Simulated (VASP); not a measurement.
Set up this calculation in VASP 6.6.1, as the native input.

```
Task                   : single point
Functional             : LDA
Potentials or basis    : VASP PAW LDA potentials, release 64 (Mg, Se)
Cutoff                 : 600 eV
k mesh                 : 8 × 8 × 8
Occupations            : gaussian, width 0.02 eV
Spin                   : no spin polarisation
Dipole correction      : no
Further INCAR settings : ALGO = Normal; EDIFF = 1e-06; NBANDS = 11
```

The structure of MgSe (l.bA) lies in POSCAR:

```
MgSe
1.0
    0.0000000000      2.9356323543      2.9356323543
    2.9356323543      0.0000000000      2.9356323543
    2.9356323543      2.9356323543      0.0000000000
Mg Se
1 1
Direct
    0.0000000000      0.0000000000      0.0000000000
    0.2500000000      0.2500000000      0.2500000000
```

The input as run:

INCAR

```
SYSTEM = MgSe
ALGO = Normal
EDIFF = 1E-6
ENCUT = 600
GGA = CA
GGA_COMPAT = .False.
ISIF = 2
ISMEAR = 0
LASPH = .True.
LCHARG = .False.
LREAL = .False.
LWAVE = .False.
NBANDS = 11
NELM = 120
PREC = Accurate
SIGMA = 0.02
```

KPOINTS

```
k-points
0
Gamma
  8 8 8
  0 0 0
```

Potentials or basis: VASP PAW LDA potentials, release 64 (Mg, Se).

Launch:

```console
$ cat potpaw_LDA.64/Mg/POTCAR potpaw_LDA.64/Se/POTCAR > POTCAR
$ mpirun -np 1 vasp_std > vasp.out
```

It gave:

The pressure is -0.2 GPa. The band gap on the k mesh is 2.57 eV, direct.

Run time: 27 s on 1 thread of Intel Xeon 8259CL, on a shared host, peak memory 0.18 GiB.
